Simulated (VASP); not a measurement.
# MgZn3O4 (Pm-3m) in VASP: further runs

MgZn3O4 is run at these levels: PBE; tasks: single point.

All numbers are computed with VASP 6.6.1; they aren't measurements. Logs are shortened: lines on timing, memory, paths and dates and some standing lists are left out, and cuts for length are marked.

### Step 1. The cell of the first run

Symmetry: Pm-3m, No. 221, cubic system. Conventional cell: a = 4.313 Å, b = 4.313 Å, c = 4.313 Å, α = 90.00°, β = 90.00°, γ = 90.00°. Within 2.9 Å of Mg (site symmetry m-3m) lie 6 O at 2.16 Å. Zn (site symmetry 4/mmm) has 6 O at 2.16 Å within 2.9 Å. O (site symmetry 4/mmm) has 2 Mg at 2.16 Å and 4 Zn at 2.16 Å within 2.9 Å. Within 2.9 Å of O (site symmetry m-3m) lie 6 Zn at 2.16 Å.

### Step 2. Single point, PBE

Input file INCAR:

```
SYSTEM = MgZn3O4
ALGO     = Normal         ! electronic algorithm
EDIFF    = 1E-7           ! SCF threshold, eV
ENCUT    = 520            ! plane-wave cutoff, eV
GGA      = PE             ! functional
ISIF     = 2              ! what is computed and relaxed
ISMEAR   = 0              ! smearing method
LASPH    = .TRUE.         ! aspherical terms in the spheres
LCHARG   = .FALSE.        ! write CHGCAR
LREAL    = .FALSE.        ! projectors in reciprocal space
LWAVE    = .FALSE.        ! write WAVECAR
NBANDS   = 41             ! bands
NELM     = 60             ! most SCF steps
PREC     = Accurate       ! precision mode
SIGMA    = 0.02           ! smearing width, eV
```

Input file KPOINTS:

```
k-points
0
G
  6 6 6
  0 0 0
```

Input file POSCAR:

```
MgZn3O4
1.0
    4.3133045233      0.0000000000      0.0000000000
    0.0000000000      4.3133045233      0.0000000000
    0.0000000000      0.0000000000      4.3133045233
Mg Zn O
1 3 4
Direct
    0.0000000000      0.0000000000      0.0000000000
    0.5000000000      0.0000000000      0.5000000000
    0.5000000000      0.5000000000      0.0000000000
    0.0000000000      0.5000000000      0.5000000000
    0.0000000000      0.5000000000      0.0000000000
    0.5000000000      0.5000000000      0.5000000000
    0.0000000000      0.0000000000      0.5000000000
    0.5000000000      0.0000000000      0.0000000000
```

Potentials or basis: VASP PAW PBE potentials, release 64 (Mg, Zn, O).

Started as:

```sh
> cat potpaw_PBE.64/Mg/POTCAR potpaw_PBE.64/Zn/POTCAR potpaw_PBE.64/O/POTCAR > POTCAR
> mpirun -np 1 vasp_std > vasp.out
```

OUTCAR:

```text
SYSTEM = MgZn3O4
   EDIFF = 1E-7
   ENCUT = 520
   GGA = PE
   ISIF = 2
   ISMEAR = 0
   LASPH = .TRUE.
   LREAL = .FALSE.
   NELM = 60
   PREC = Accurate

 ion  position               nearest neighbor table
   1  0.000  0.000  0.000-   5 2.16   7 2.16   8 2.16   7 2.16   5 2.16   8 2.16   2 3.05   4 3.05
                             2 3.05   3 3.05   4 3.05   3 3.05   4 3.05   2 3.05   3 3.05   4 3.05
   2  0.500  0.000  0.500-   6 2.16   7 2.16   8 2.16   8 2.16   6 2.16   7 2.16   1 3.05   1 3.05
                             1 3.05   1 3.05
   3  0.500  0.500  0.000-   5 2.16   6 2.16   8 2.16   6 2.16   8 2.16   5 2.16   1 3.05   1 3.05
                             1 3.05   1 3.05
   4  0.000  0.500  0.500-   5 2.16   6 2.16   7 2.16   5 2.16   7 2.16   6 2.16   1 3.05   1 3.05
                             1 3.05   1 3.05
   5  0.000  0.500  0.000-   1 2.16   3 2.16   4 2.16   4 2.16   1 2.16   3 2.16
   6  0.500  0.500  0.500-   2 2.16   3 2.16   4 2.16   3 2.16   2 2.16   4 2.16
   7  0.000  0.000  0.500-   1 2.16   2 2.16   4 2.16   1 2.16   4 2.16   2 2.16
   8  0.500  0.000  0.000-   1 2.16   2 2.16   3 2.16   2 2.16   3 2.16   1 2.16

  LATTYP: Found a simple cubic cell.
 ALAT       =     4.3133045233

  Lattice vectors:

 A1 = (   4.3133045233,   0.0000000000,   0.0000000000)
 A2 = (   0.0000000000,   4.3133045233,   0.0000000000)
 A3 = (   0.0000000000,   0.0000000000,   4.3133045233)

Analysis of symmetry for initial positions (statically):
=====================================================================
 Subroutine PRICEL returns:
 Original cell was already a primitive cell.

 Routine SETGRP: Setting up the symmetry group for a
 simple cubic supercell.

 Subroutine GETGRP returns: Found 48 space group operations
 (whereof 48 operations were pure point group operations)
 out of a pool of 48 trial point group operations.

The static configuration has the point symmetry O_h .

Analysis of symmetry for dynamics (positions and initial velocities):
=====================================================================
 Subroutine PRICEL returns:
 Original cell was already a primitive cell.

 Routine SETGRP: Setting up the symmetry group for a
 simple cubic supercell.

 Subroutine GETGRP returns: Found 48 space group operations
 (whereof 48 operations were pure point group operations)
 out of a pool of 48 trial point group operations.

The dynamic configuration has the point symmetry O_h .

 Subroutine INISYM returns: Found 48 space group operations
 (whereof 48 operations are pure point group operations),
 and found     1 'primitive' translations

----------------------------------------------------------------------------------------

                                     Primitive cell

  volume of cell :      80.2473

  direct lattice vectors                    reciprocal lattice vectors
     4.313304523  0.000000000  0.000000000     0.231840807  0.000000000  0.000000000
     0.000000000  4.313304523  0.000000000     0.000000000  0.231840807  0.000000000
     0.000000000  0.000000000  4.313304523     0.000000000  0.000000000  0.231840807

  length of vectors
     4.313304523  4.313304523  4.313304523     0.231840807  0.231840807  0.231840807

  position of ions in fractional coordinates (direct lattice)
     0.000000000  0.000000000  0.000000000
     0.500000000  0.000000000  0.500000000
     0.500000000  0.500000000  0.000000000
     0.000000000  0.500000000  0.500000000
     0.000000000  0.500000000  0.000000000
     0.500000000  0.500000000  0.500000000
     0.000000000  0.000000000  0.500000000
     0.500000000  0.000000000  0.000000000

  ion indices of the primitive-cell ions
   primitive index   ion index
                 1           1
                 2           2
                 3           3
                 4           4
                 5           5
                 6           6
                 7           7
                 8           8

----------------------------------------------------------------------------------------

 KPOINTS: k-points

Automatic generation of k-mesh.
 Grid dimensions read from file:
 generate k-points for:    6    6    6

 Generating k-lattice:

  Cartesian coordinates                     Fractional coordinates (reciprocal lattice)
     0.038640134  0.000000000  0.000000000     0.166666667  0.000000000  0.000000000
     0.000000000  0.038640134  0.000000000     0.000000000  0.166666667  0.000000000
     0.000000000  0.000000000  0.038640134     0.000000000  0.000000000  0.166666667

  Length of vectors
     0.038640134  0.038640134  0.038640134

  Shift w.r.t. Gamma in fractional coordinates (k-lattice)
     0.000000000  0.000000000  0.000000000

 Subroutine IBZKPT returns following result:
 ===========================================

 Found     20 irreducible k-points:

 Following reciprocal coordinates:
            Coordinates               Weight
  0.000000  0.000000  0.000000      1.000000
  0.166667  0.000000  0.000000      6.000000
  0.333333  0.000000  0.000000      6.000000
  0.500000  0.000000  0.000000      3.000000
  0.166667  0.166667  0.000000     12.000000
  0.333333  0.166667  0.000000     24.000000
[... 12 lines left out ...]
  0.500000  0.500000  0.333333      6.000000
  0.500000  0.500000  0.500000      1.000000
   k-points           NKPTS =     20   k-points in BZ     NKDIM =     20   number of bands    NBANDS=     41
   number of dos      NEDOS =    301   number of ions     NIONS =      8
   total plane-waves  NPLWV =  32768
   dimension x,y,z NGX =    32 NGY =   32 NGZ =   32
   dimension x,y,z NGXF=    64 NGYF=   64 NGZF=   64
   ions per type =               1   3   4
   NGX,Y,Z   is equivalent  to a cutoff of  12.33, 12.33, 12.33 a.u.
   NGXF,Y,Z  is equivalent  to a cutoff of  24.67, 24.67, 24.67 a.u.
 SYSTEM =  MgZn3O4
   PREC   = accura    normal or accurate (medium, high low for compatibility)
   ISTART =      0    job   : 0-new  1-cont  2-samecut
   ICHARG =      2    charge: 1-file 2-atom 10-const
   ISPIN  =      1    spin polarized calculation?
   LNONCOLLINEAR =      F non collinear calculations
   LSORBIT =      F    spin-orbit coupling
   LASPH  =      T    aspherical Exc in radial PAW
   ENCUT  =  520.0 eV  38.22 Ry    6.18 a.u.   8.02  8.02  8.02*2*pi/ulx,y,z
   NELM   =     60;   NELMIN=  2; NELMDL= -5     # of ELM steps
   EDIFF  = 0.1E-06   stopping-criterion for ELM
   LREAL  =      F    real-space projection
   EDIFFG = 0.1E-05   stopping-criterion for IOM
   NSW    =      0    number of steps for IOM
   IBRION =     -1    ionic relax: 0-MD 1-quasi-New 2-CG
   NFREE  =      0    steps in history (QN), initial steepest desc. (CG)
   ISIF   =      2    stress and relaxation
   ISYM   =      2    0-nonsym 1-usesym 2-fastsym
   POTIM  = 0.5000    time-step for ionic-motion
   TEBEG  =    0.0;   TEEND  =   0.0 temperature during run
   PSTRESS=    0.0 pullay stress
   NELECT =      62.0000    total number of electrons
   NUPDOWN=      -1.0000    fix difference up-down
   EMIN   =  10.00;   EMAX   =-10.00  energy-range for DOS
   EFERMI =   0.00;   METHOD = LEGACY
   ISMEAR =     0;   SIGMA  =   0.02  broadening in eV -4-tet -1-fermi 0-gaus
   EFERMI_NEDOS =   21; number of points for ismear=-14 and -15
   IALGO  =     38    algorithm
   IMIX   =      4    mixing-type and parameters
     AMIX     =   0.40;   BMIX     =  1.00
     AMIX_MAG =   1.60;   BMIX_MAG =  1.00
  volume/ion in A,a.u.               =      10.03        67.69
  Fermi-wavevector in a.u.,A,eV,Ry     =   1.502203  2.838752 30.703093  2.256614
  Thomas-Fermi vector in A             =   2.613474
   LORBIT       =      0    0 simple, 1 ext, 2 COOP (PROOUT), +10 PAW based schemes
   GGA     = PE    functional components
   LHFCALC =     F    Hartree Fock is set to
   AEXX    =    0.0000 exact exchange contribution
   IVDW    =     0    specifies the selected vdW correction
   LEPSILON=     F    determine dielectric tensor
   LRPA    =     F    only Hartree local field effects (RPA)
 non-spin polarized calculation
 Gauss-broadening in eV      SIGMA  =   0.02
  energy-cutoff  :      520.00
  volume of cell :       80.25
 maximum number of plane-waves:      2192
   NGX = 17   NGY = 17   NGZ = 17

 number of electron      62.0000040 magnetization

 Free energy of the ion-electron system (eV)
  ---------------------------------------------------
  ext. energy  EPLUGINS =         0.00000000
  ---------------------------------------------------
  free energy    TOTEN  =       -37.84122375 eV

  energy without entropy =      -37.84122375  energy(sigma->0) =      -37.84122375

 E-fermi :   2.9460     XC(G=0): -11.8059

 val. band max:        2.8234856847   @ k =   0.5000   0.5000   0.5000
 cond. band min:       3.8333230148   @ k =   0.0000   0.0000   0.0000
 fundamental gap:      1.0098373301
 Fermi energy:         2.9460231059

 k-point     1 :       0.0000    0.0000    0.0000
  band No.  band energies     occupation
      1     -15.4844      2.00000
      2     -14.1530      2.00000
      3     -14.0423      2.00000
      4     -14.0423      2.00000
      5      -2.4608      2.00000
      6      -2.4608      2.00000
[... 33 lines left out ...]
     40      13.4835      0.00000
     41      13.4835      0.00000

 k-point     2 :       0.1667    0.0000    0.0000
  band No.  band energies     occupation
      1     -15.3897      2.00000
      2     -14.1923      2.00000
      3     -14.0746      2.00000
      4     -14.0196      2.00000
      5      -2.7936      2.00000
      6      -2.5202      2.00000
[... 33 lines left out ...]
     40      13.5102      0.00000
     41      13.5102      0.00000

 k-point     3 :       0.3333    0.0000    0.0000
  band No.  band energies     occupation
      1     -15.1319      2.00000
      2     -14.4155      2.00000
      3     -14.0633      2.00000
      4     -13.9732      2.00000
      5      -3.1207      2.00000
      6      -2.6114      2.00000
[... 33 lines left out ...]
     40      13.5118      0.00000
     41      13.7455      0.00000

 k-point     4 :       0.5000    0.0000    0.0000
  band No.  band energies     occupation
      1     -14.8412      2.00000
      2     -14.6979      2.00000
      3     -14.0494      2.00000
      4     -13.9494      2.00000
      5      -3.1144      2.00000
      6      -2.9858      2.00000
[... 649 lines left out ...]
     40      14.1764      0.00000
     41      14.6556      0.00000

 k-point    19 :       0.5000    0.5000    0.3333
  band No.  band energies     occupation
      1     -14.3597      2.00000
      2     -14.2134      2.00000
      3     -14.2134      2.00000
      4     -14.1993      2.00000
      5      -4.0470      2.00000
      6      -4.0470      2.00000
[... 33 lines left out ...]
     40      14.9968      0.00000
     41      15.0065      0.00000

 k-point    20 :       0.5000    0.5000    0.5000
  band No.  band energies     occupation
      1     -14.3321      2.00000
      2     -14.1851      2.00000
      3     -14.1851      2.00000
      4     -14.1851      2.00000
      5      -4.2184      2.00000
      6      -4.2184      2.00000
[... 33 lines left out ...]
     40      15.4244      0.00000
     41      15.4262      0.00000

------------------------ aborting loop because EDIFF is reached ----------------------------------------

  FORCE on cell =-STRESS in cart. coord.  units (eV):
  Direction    XX          YY          ZZ          XY          YZ          ZX
  --------------------------------------------------------------------------------------
  -------------------------------------------------------------------------------------
  Total        0.2702953      0.2702953      0.2702953     -0.0000000     -0.0000000     -0.0000000
  in kB        5.3965818      5.3965818      5.3965818     -0.0000000     -0.0000000     -0.0000000
  external PRESSURE =       5.3965818 kB  Pullay stress =       0.0000000 kB

 VOLUME and BASIS-vectors are now :
 -----------------------------------------------------------------------------
  energy-cutoff  :      520.00
  volume of cell :       80.25
      direct lattice vectors                 reciprocal lattice vectors
     4.313304523  0.000000000  0.000000000     0.231840807  0.000000000  0.000000000
     0.000000000  4.313304523  0.000000000     0.000000000  0.231840807  0.000000000
     0.000000000  0.000000000  4.313304523     0.000000000  0.000000000  0.231840807

 POSITION                                       TOTAL-FORCE (eV/Angst)
 -----------------------------------------------------------------------------------
      0.00000      0.00000      0.00000         0.000000      0.000000      0.000000
      2.15665      0.00000      2.15665         0.000000      0.000000      0.000000
      2.15665      2.15665      0.00000         0.000000      0.000000      0.000000
      0.00000      2.15665      2.15665         0.000000      0.000000      0.000000
      0.00000      2.15665      0.00000         0.000000      0.000000      0.000000
      2.15665      2.15665      2.15665         0.000000      0.000000      0.000000
      0.00000      0.00000      2.15665         0.000000      0.000000      0.000000
      2.15665      0.00000      0.00000         0.000000      0.000000      0.000000
 -----------------------------------------------------------------------------------
    total drift:                                0.000000     -0.000000     -0.000000

  FREE ENERGIE OF THE ION-ELECTRON SYSTEM (eV)
  ---------------------------------------------------
  free  energy   TOTEN  =       -37.8412237489 eV

  energy  without entropy=      -37.8412237489  energy(sigma->0) =      -37.84122375
```

It took 65 s on 1 thread of Intel Xeon Platinum 8488C (Sapphire Rapids), shared host; peak memory 0.2 GiB.

Results:

- Free energy: -37.8412 eV
- Pressure: 0.5 GPa
- Band gap on the k mesh: 1.01 eV, indirect (least direct gap 2.24 eV)

Levels at points of the mesh, in eV from the valence-band top:
```csv
k point,band 28,band 29,band 30,band 31,band 32,band 33,band 34,band 35
"(0.00, 0.00, 0.00)",-2.53,-1.23,-1.23,-1.23,1.01,4.02,4.02,7.58
"(0.50, 0.00, 0.00)",-1.91,-1.91,-1.61,-1.61,4.72,5.08,6.64,8.64
"(0.50, 0.50, 0.00)",-1.68,-0.15,-0.15,-0.12,6.55,6.71,6.71,7.09
"(0.50, 0.50, 0.50)",-0.12,0.00,0.00,0.00,5.30,5.67,5.67,5.67
```

A k mesh can miss the band edges. PBE gaps usually lie below the measured ones, often by a third to a half.

### Step 3. Single point, PBE

Input file INCAR:

```
PREC = Accurate ; ENCUT = 520
EDIFF = 1E-7 ; ISMEAR = 0
SIGMA = 0.02 ; LREAL = False
LASPH = True ; NELM = 60
ALGO = Normal ; ISIF = 2
LWAVE = False ; LCHARG = False
GGA = PE ; NBANDS = 41
```

Input file KPOINTS:

```
Automatic mesh
0
Gamma
  6 6 6
```

POSCAR is that of step 2.

Potentials or basis: VASP PAW PBE potentials, release 64 (Mg, Zn, O).

Started as:

```sh
> cat potpaw_PBE.64/Mg/POTCAR potpaw_PBE.64/Zn/POTCAR potpaw_PBE.64/O/POTCAR > POTCAR
> mpirun -np 1 vasp_std > vasp.out
```

Run time: 50 s. Hardware: 1 thread of Intel Xeon Platinum 8488C (Sapphire Rapids), shared host; peak memory 0.2 GiB.

It converged, with:

```yaml
Free_energy: -37.8412 eV
Pressure: 0.5 GPa
Band_gap_on_the_k_mesh: 1.01 eV, indirect (least direct gap 2.24 eV)
```

Levels at points of the mesh, in eV from the valence-band top:
| k point | band 27 | band 28 | band 29 | band 30 | band 31 | band 32 | band 33 | band 34 | band 35 | band 36 |
| --- | --- | --- | --- | --- | --- | --- | --- | --- | --- | --- |
| (0.00, 0.00, 0.00) | -2.53 | -2.53 | -1.23 | -1.23 | -1.23 | 1.01 | 4.02 | 4.02 | 7.58 | 10.28 |
| (0.50, 0.00, 0.00) | -2.12 | -1.91 | -1.91 | -1.61 | -1.61 | 4.72 | 5.08 | 6.64 | 8.64 | 9.99 |
| (0.50, 0.50, 0.00) | -2.10 | -1.68 | -0.15 | -0.15 | -0.12 | 6.55 | 6.71 | 6.71 | 7.09 | 9.13 |
| (0.50, 0.50, 0.50) | -0.12 | -0.12 | 0.00 | 0.00 | 0.00 | 5.30 | 5.67 | 5.67 | 5.67 | 8.82 |

A k mesh can miss the band edges. As with any semilocal functional, this PBE gap is likely too small.
